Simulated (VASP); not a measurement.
# TiSi2 (Cmcm) in VASP: further runs, part 2 of 2

VASP 6.6.1. Earlier steps stand in the parts before.

## 3. Single point, PBEsol (15.02 Å³/atom)

This run uses another cell than the first one, of 15.02 Å³/atom.

INCAR reads:

```
SYSTEM = TiSi2
PREC = Accurate ; ENCUT = 520
EDIFF = 1E-6 ; ISMEAR = 0
SIGMA = 0.15 ; LREAL = .False.
LASPH = .True. ; NELM = 60
ALGO = Normal ; ISIF = 2
LWAVE = .False. ; LCHARG = .False.
GGA = PS ; NBANDS = 29
```

KPOINTS reads:

```
regular mesh
0
Gamma
  14 14 12
  0 0 0
```

POSCAR reads:

```
TiSi2
1.0
    1.7880515899     -6.9707282306      0.0000000000
    1.7880515899      6.9707282306      0.0000000000
    0.0000000000      0.0000000000      3.6154462100
Ti Si
2 4
Direct
    0.8975108623      0.1024891377      0.7500000000
    0.1024891377      0.8975108623      0.2500000000
    0.5599809709      0.4400190291      0.7500000000
    0.4400190291      0.5599809709      0.2500000000
    0.2497198722      0.7502801278      0.7500000000
    0.7502801278      0.2497198722      0.2500000000
```

Potentials or basis: VASP PAW PBE potentials, release 64 (Ti_sv, Si).

The run is started by

```bash
> cat potpaw_PBE.64/Ti_sv/POTCAR potpaw_PBE.64/Si/POTCAR > POTCAR
> mpirun -np 1 vasp_std > vasp.out
```

It took 23 min on 1 thread of AMD EPYC 7R13 (Zen 3), shared host; peak memory 0.87 GiB.

It converged, with:

| Item | Value |
| --- | --- |
| Free energy | -43.4858 eV |
| Pressure | -9.1 GPa |
| Largest force | 0.358 eV/Å |
| Band gap on the k mesh | zero (bands 20 and 21 overlap by 0.96 eV) |

Forces in eV/Å, atoms in the order of the input:
```
Ti   0.000  0.358  0.000
Ti   0.000 -0.358  0.000
Si   0.000  0.301  0.000
Si   0.000 -0.301  0.000
Si   0.000 -0.016  0.000
Si   0.000  0.016  0.000
```

Stress tensor (GPa, compression positive):
```
 -7.62   0.00   0.00
  0.00 -11.00   0.00
  0.00   0.00  -8.67
```

Levels at points of the mesh, in eV from the Fermi level:
| k point | band 18 | band 19 | band 20 | band 21 | band 22 | band 23 |
| --- | --- | --- | --- | --- | --- | --- |
| (0.00, 0.00, 0.00) | -2.02 | -1.85 | 0.46 | 0.52 | 0.77 | 0.85 |
| (0.50, 0.00, 0.00) | -1.46 | -0.62 | -0.49 | -0.47 | 1.15 | 1.34 |
| (0.50, 0.50, 0.00) | -1.74 | -1.20 | 0.40 | 0.65 | 0.75 | 0.84 |
| (0.00, 0.00, 0.50) | -1.60 | -0.02 | -0.02 | 0.75 | 0.75 | 1.48 |
| (0.50, 0.00, 0.50) | -3.15 | -2.34 | -2.34 | 1.58 | 1.58 | 1.76 |
| (0.50, 0.50, 0.50) | -1.90 | -0.73 | -0.73 | 0.42 | 0.42 | 1.55 |

Caveat: the cell stands under tension; the PAW data sets were made with another functional, which shifts forces and pressure a little.

## 4. Single point, PBEsol (14.28 Å³/atom)

This run uses another cell than the first one, of 14.28 Å³/atom.

INCAR reads:

```
SYSTEM = TiSi2
  PREC = Accurate
  ENCUT = 520
  EDIFF = 1E-7
  ISMEAR = 0
  SIGMA = 0.15
  LREAL = .False.
  LASPH = .True.
  NELM = 80
  ALGO = Normal
  ISIF = 2
  LWAVE = .False.
  LCHARG = .True.
  GGA = PS
  LELF = .True.
  LVHAR = .True.
  NBANDS = 29
```

KPOINTS reads:

```
Automatic mesh
0
Gamma
  14 14 12
  0 0 0
```

Edit POSCAR of step 3 so:

```diff
@@ -2,5 +2,5 @@
 1.0
-    1.7880515899     -6.9707282306      0.0000000000
-    1.7880515899      6.9707282306      0.0000000000
-    0.0000000000      0.0000000000      3.6154462100
+    1.8057092590     -6.4974289483      0.0000000000
+    1.8057092590      6.4974289483      0.0000000000
+    0.0000000000      0.0000000000      3.6511500751
 Ti Si
```

Potentials or basis: VASP PAW PBE potentials, release 64 (Ti_sv, Si).

The run is started by

```bash
> cat potpaw_PBE.64/Ti_sv/POTCAR potpaw_PBE.64/Si/POTCAR > POTCAR
> mpirun -np 1 vasp_std > vasp.out
```

OUTCAR:

```text
SYSTEM = TiSi2
   PREC = Accurate
   ENCUT = 520
   EDIFF = 1E-7
   ISMEAR = 0
   LREAL = .False.
   LASPH = .True.
   NELM = 80
   ISIF = 2
   GGA = PS

 ion  position               nearest neighbor table
   1  0.898  0.102  0.750-   4 2.63   4 2.63   4 2.63   4 2.63   5 2.64   5 2.64   6 2.64   6 2.64
                             3 2.78   3 2.78
   2  0.102  0.898  0.250-   3 2.63   3 2.63   3 2.63   3 2.63   6 2.64   6 2.64   5 2.64   5 2.64
                             4 2.78   4 2.78
   3  0.560  0.440  0.750-   4 2.40   4 2.40   2 2.63   2 2.63   2 2.63   2 2.63   1 2.78   1 2.78
[... 986 lines left out ...]
  Total       -4.2905079      2.1430189     -4.4863621      0.0000000      0.0000000      0.0000000
  in kB      -80.2361799     40.0762925    -83.8988225      0.0000000      0.0000000      0.0000000
  external PRESSURE =     -41.3529033 kB  Pullay stress =       0.0000000 kB

 VOLUME and BASIS-vectors are now :
 -----------------------------------------------------------------------------
  energy-cutoff  :      520.00
  volume of cell :       85.67
      direct lattice vectors                 reciprocal lattice vectors
     1.805709259 -6.497428948  0.000000000     0.276899505 -0.076953516  0.000000000
     1.805709259  6.497428948  0.000000000     0.276899505  0.076953516  0.000000000
     0.000000000  0.000000000  3.651150075     0.000000000  0.000000000  0.273886304

 POSITION                                       TOTAL-FORCE (eV/Angst)
 -----------------------------------------------------------------------------------
      1.80571     -5.16560      2.73836         0.000000     -0.352293      0.000000
      1.80571      5.16560      0.91279         0.000000      0.352293     -0.000000
      1.80571     -0.77944      2.73836         0.000000     -0.166875     -0.000000
      1.80571      0.77944      0.91279         0.000000      0.166875     -0.000000
      1.80571      3.25235      2.73836         0.000000      0.028099     -0.000000
      1.80571     -3.25235      0.91279         0.000000     -0.028099     -0.000000
 -----------------------------------------------------------------------------------
    total drift:                                0.000000     -0.000000     -0.000000

  FREE ENERGIE OF THE ION-ELECTRON SYSTEM (eV)
  ---------------------------------------------------
  free  energy   TOTEN  =       -43.5531056884 eV

  energy  without entropy=      -43.5334946715  energy(sigma->0) =      -43.54330018
```

Run time: 15 min. Hardware: 1 thread of Intel Xeon 6975P-C (Granite Rapids), shared host; peak memory 0.84 GiB.

Results:

```yaml
Free_energy: -43.5531 eV
Pressure: -4.1 GPa
Largest_force: 0.352 eV/Å
Band_gap_on_the_k_mesh: zero (bands 20 and 21 overlap by 0.92 eV)
```

Forces on the atoms (eV/Å):
```
Ti   0.000 -0.352  0.000
Ti   0.000  0.352  0.000
Si   0.000 -0.167  0.000
Si   0.000  0.167  0.000
Si   0.000  0.028  0.000
Si   0.000 -0.028  0.000
```

Stress tensor (GPa, compression positive):
```
-8.02  0.00  0.00
 0.00  4.01  0.00
 0.00  0.00 -8.39
```

Caveat: the stress differs along the axes, from -8 to 4 GPa; the PAW data sets were made with another functional, which shifts forces and pressure a little.

## 5. The runs side by side

| cell | gap on the mesh (eV) | pressure (GPa) | largest force (eV/Å) |
| --- | --- | --- | --- |
| a = 6.501, b = 6.501, c = 3.520 Å, angles 90.0, 90.0, 148.9°, 6 atoms | none | 14.2 | 0.81 |
| a = 7.196, b = 7.196, c = 3.615 Å, angles 90.0, 90.0, 151.2°, 6 atoms | none | -9.1 | 0.36 |
| a = 6.744, b = 6.744, c = 3.651 Å, angles 90.0, 90.0, 148.9°, 6 atoms | none | -4.1 | 0.35 |

Alike in all rows: task single point; level PBEsol; potentials or basis VASP PAW PBE potentials, release 64 (Ti_sv, Si); no spin polarisation; k mesh 14 × 14 × 12; cutoff (eV) 520; smearing gaussian 0.15 eV.

Caveats: the PAW data sets were made with another functional, which shifts forces and pressure a little; the stress differs along the axes, from 9 to 23 GPa (at least some runs); the cell stands under tension (at least some runs); the stress differs along the axes, from -8 to 4 GPa (at least some runs).

Total energies depend on the potentials used, so only differences within one code and one set of settings carry meaning.
